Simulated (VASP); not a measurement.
CeTh2O6, 9 atoms in the cell. Symmetry: Immm, No. 71, orthorhombic system. The conventional cell has a = 4.052 Å, b = 5.724 Å, c = 12.135 Å, α = 90.00°, β = 90.00°, γ = 90.00°. Ce (site symmetry mmm) has 8 O at 2.45 to 2.46 Å within 3.2 Å. Within 3.2 Å of O (site symmetry m) lie 1 Ce at 2.45 Å and 3 Th at 2.49 to 2.50 Å and 6 O at 2.83 to 2.90 Å. O (site symmetry m2m) has 2 Ce at 2.46 Å and 2 Th at 2.48 Å and 6 O at 2.81 to 2.92 Å within 3.3 Å. Th (site symmetry mm2) has 8 O at 2.48 to 2.50 Å within 3.3 Å. 

| Quantity | Value |
| --- | --- |
| Program | VASP 6.6.1 |
| Task | single point |
| Functional | PBEsol |
| Potentials or basis | VASP PAW PBE potentials, release 64 (Ce, O, Th) |
| Cutoff | 520 eV |
| k mesh | 6 × 6 × 6 |
| Occupations | gaussian, width 0.05 eV |
| Spin | no spin polarisation |
| Dipole correction | no |
| Further INCAR settings | ALGO = Normal; EDIFF = 1e-06; NBANDS = 46 |

Potentials or basis: VASP PAW PBE potentials, release 64 (Ce, O, Th).

Launch:

```bash
$ cat potpaw_PBE.64/Ce/POTCAR potpaw_PBE.64/O/POTCAR potpaw_PBE.64/Th/POTCAR > POTCAR
$ mpirun -np 1 vasp_std > vasp.out
```

Hardware: 1 thread of Intel(R) Xeon(R) Platinum 8488C (Sapphire Rapids), with other jobs on the host.

Problem. How long does it take, and how much memory?

Solution. Run time: 31 min on 1 thread of Intel(R) Xeon(R) Platinum 8488C (Sapphire Rapids), on a shared host, peak memory 0.58 GiB. Counts: scf iterations 40, k points 46.
